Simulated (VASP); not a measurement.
Wanted: the native input for a VASP 6.6.1 run.

- Task: relaxation of cell and atoms
- Functional: PBEsol
- Potentials or basis: VASP PAW PBE potentials, release 64 (Ni, O, Se)
- Cutoff: 700 eV
- k mesh: 12 × 12 × 1
- Occupations: fermi-dirac, width 0.02 eV
- Spin: no spin polarisation
- Dipole correction: yes
- Further INCAR settings: ALGO = Normal; EDIFF = 1e-07; NELMDL = -8; IBRION = 2; EDIFFG = -0.005; NSW = 80; ISIF = 3

The structure of NiSeO lies in POSCAR:

```
NiSeO
1.0
    3.1717049975      0.0000000000      0.0000000000
   -1.5858524987      2.7467771011      0.0000000000
    0.0000000000      0.0000000000     28.9177926664
Ni O Se
1 1 1
Direct
    0.0000000000      0.0000000000      0.3175771191
    0.3333333333      0.6666666667      0.3467522287
    0.6666666667      0.3333333333      0.2693518744
```

The input as run:

INCAR

```
  PREC = Accurate
  ENCUT = 700
  EDIFF = 1E-7
  ISMEAR = -1
  SIGMA = 0.02
  LREAL = F
  LASPH = T
  NELM = 120
  ALGO = Normal
  ISIF = 3
  LWAVE = F
  LCHARG = F
  LDIPOL = T
  IDIPOL = 3
  DIPOL = 0.5 0.5 0.311
  GGA = PS
  IBRION = 2
  NSW = 80
  EDIFFG = -0.005
  GGA_COMPAT = F
  NELMIN = 4
  NELMDL = -8
  LATTICE_CONSTRAINTS = .TRUE. .TRUE. .FALSE.
```

KPOINTS

```
Automatic mesh
0
Gamma
  12 12 1
```

Potentials or basis: VASP PAW PBE potentials, release 64 (Ni, O, Se).

Command:

```sh
$ cat potpaw_PBE.64/Ni/POTCAR potpaw_PBE.64/O/POTCAR potpaw_PBE.64/Se/POTCAR > POTCAR
$ mpirun -np 1 vasp_std > vasp.out
```

It gave:

```json
{
 "Relaxed cell": "a = 3.061 Å, b = 3.061 Å, c = 28.918 Å, α = 90.00°, β = 90.00°, γ = 120.00°",
 "Space group after relaxing (to 0.1 Å)": "P3m1 (No. 156)",
 "Energy gained by relaxing": "16.1 meV/atom",
 "Ionic steps": "29",
 "Largest force after relaxing": "0.005 eV/Å",
 "Band gap on the k mesh": "zero (bands 11 and 12 overlap by 0.47 eV)"
}
```

Caveat: the relaxation moved the vacuum too, so the length across it says nothing of the material; the PAW data sets were made with another functional, which shifts forces and pressure a little; the run has no spin polarisation; semilocal functionals often make such compounds metallic where correlation or magnetic order opens a gap, which also shifts bond lengths.

Run time: 26 min on 1 thread of Intel(R) Xeon(R) 6975P-C (Granite Rapids) (shared host), peak memory 0.59 GiB.
